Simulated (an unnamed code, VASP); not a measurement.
HfBiBr3: VASP beside the unnamed code

```xyz
5
Lattice="5.3044 0.0000 0.0000 0.0000 5.3044 0.0000 0.0000 0.0000 5.3044" Properties=species:S:1:pos:R:3 pbc="T T T"
Hf    0.0000    0.0000    0.0000
Bi    2.6522    2.6522    2.6522
Br    2.6522    0.0000    0.0000
Br    0.0000    2.6522    0.0000
Br    0.0000    0.0000    2.6522
```

Alike in both runs: functional PBE; k mesh 8 × 8 × 8; occupations gaussian, width 0.1 eV; no spin polarisation.

The unnamed code relaxed the structure, and its values are those at the end. VASP's run is a single point on that final structure, the one shown.

|  | VASP | unnamed code |
| --- | --- | --- |
| version | VASP 6.6.1 | unnamed code |
| potentials or method | VASP PAW PBE potentials, release 64 (Hf_pv, Bi_d, Br) | scalar-relativistic, plane waves, PAW |
| plane-wave cutoff (eV) | 520 | 420 |
| valence electrons in the cell | 46 | 62 |

VASP gave:

| Item | Value |
| --- | --- |
| gap on the k mesh at the Fermi level (eV) | none |
| pressure (GPa) | -0.2 |

Task: Which values does the unnamed code return?

Result: gap on the k mesh at the Fermi level (eV): none; pressure (GPa): 0.0.

A gap of «none» marks a metal or a gap that the smearing closes. VASP's potentials hold 46 valence electrons a cell and the unnamed code's 62, so a difference there can come from the potentials and not from the codes.

Neither program's run includes spin-orbit coupling.

How long it took:

- unnamed code: 36 s of wall time on 1 thread of an Arm Neoverse V2, started by `dft run input.yaml --threads 1 --pin off --max-ram 2048MiB --backend cpu --events-out ev --progress --plain --runs-dir out`.

Each time is that of a single run on a shared host, so it is rough. The unnamed code's time covers its whole relaxation, of 3 steps. The unnamed code was a development build. These times show the scale of the cost.
